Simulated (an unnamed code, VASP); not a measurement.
One calculation of AlPt, two programs

Contents of INCAR:

```
  ALGO = Normal
  EDIFF = 1E-6
  ENCUT = 520
  GGA = PS
  ISIF = 2
  ISMEAR = 0
  LASPH = T
  LCHARG = F
  LREAL = F
  LWAVE = F
  NBANDS = 14
  NELM = 60
  PREC = Accurate
  SIGMA = 0.1
```

Contents of KPOINTS:

```
k-points
0
Gamma
  14 14 14
```

Contents of POSCAR:

```
AlPt
1.0
    3.0903019325      0.0000000000      0.0000000000
    0.0000000000      3.0903019325      0.0000000000
    0.0000000000      0.0000000000      3.0903019325
Al Pt
1 1
Direct
    0.0000000000      0.0000000000      0.0000000000
    0.5000000000      0.5000000000      0.5000000000
```

Input for the unnamed code:

```yaml
crystal:
  lattice:
    - [3.0903019325, 0.0, 0.0]
    - [0.0, 3.0903019325, 0.0]
    - [0.0, 0.0, 3.0903019325]
  atoms:
    - { symbol: Al, position: [0.0, 0.0, 0.0] }
    - { symbol: Pt, position: [0.5, 0.5, 0.5] }
basis:
  ecutwfc: 420
kpoints:
  mp_grid: { grid: [14, 14, 14] }
  band_path:
    path:
      - [[0.0, 0.0, 0.0], [0.0, 0.5, 0.0], [0.5, 0.5, 0.0], [0.0, 0.0, 0.0], [0.5, 0.5, 0.5], [0.0, 0.5, 0.0]]
      - [[0.5, 0.5, 0.5], [0.5, 0.5, 0.0]]
    npoints: 14
hamiltonian:
  xc: pbesol
scf:
  occupations: { method: gaussian, width: 0.1 }
  n_extra_bands: 6
output:
  forces: true
  stress: true
  eigenvalues: true
  populations: true
  dos: { projected: true, de: 0.02, nscf_kmesh: { grid: [21, 21, 21] } }
  bader: true
  write_density: true
  write_potential: true
  elf: true
  volumetric_format: npy
```

Alike in both runs: task single point; functional PBEsol; k mesh 14 × 14 × 14; occupations gaussian, width 0.1 eV; no spin polarisation.

|  | VASP | unnamed code |
| --- | --- | --- |
| version | VASP 6.6.1 | unnamed code |
| potentials or method | VASP PAW PBE potentials, release 64 (Al, Pt), cutoff 520 eV | scalar-relativistic, plane waves, PAW |
| valence electrons in the cell | 13 | 21 |

The unnamed code gave:

```
gap on the k mesh at the Fermi level (eV) : none
pressure (GPa)                            : -5.5
```

**Question.** What did VASP give for the same quantities?

**Answer.** gap on the k mesh at the Fermi level (eV): none; pressure (GPa): -5.6.

VASP's potentials were made for PBE, not for PBEsol. A gap of «none» marks a metal or a gap that the smearing closes. VASP's potentials hold 13 valence electrons a cell and the unnamed code's 21, so a difference there can come from the potentials and not from the codes.

Neither program's run includes spin-orbit coupling.

How long it took:

- unnamed code: 19 s of wall time on 1 thread of an Intel Xeon at 2.6 GHz (Ice Lake), started by `dft run input.yaml --threads 1 --pin off --max-ram 2560MiB --backend cpu --events-out ev --progress --plain --runs-dir out`.

Each time is that of a single run on a shared host, so it is rough. A run may also have computed things that aren't shown. The unnamed code was a development build.
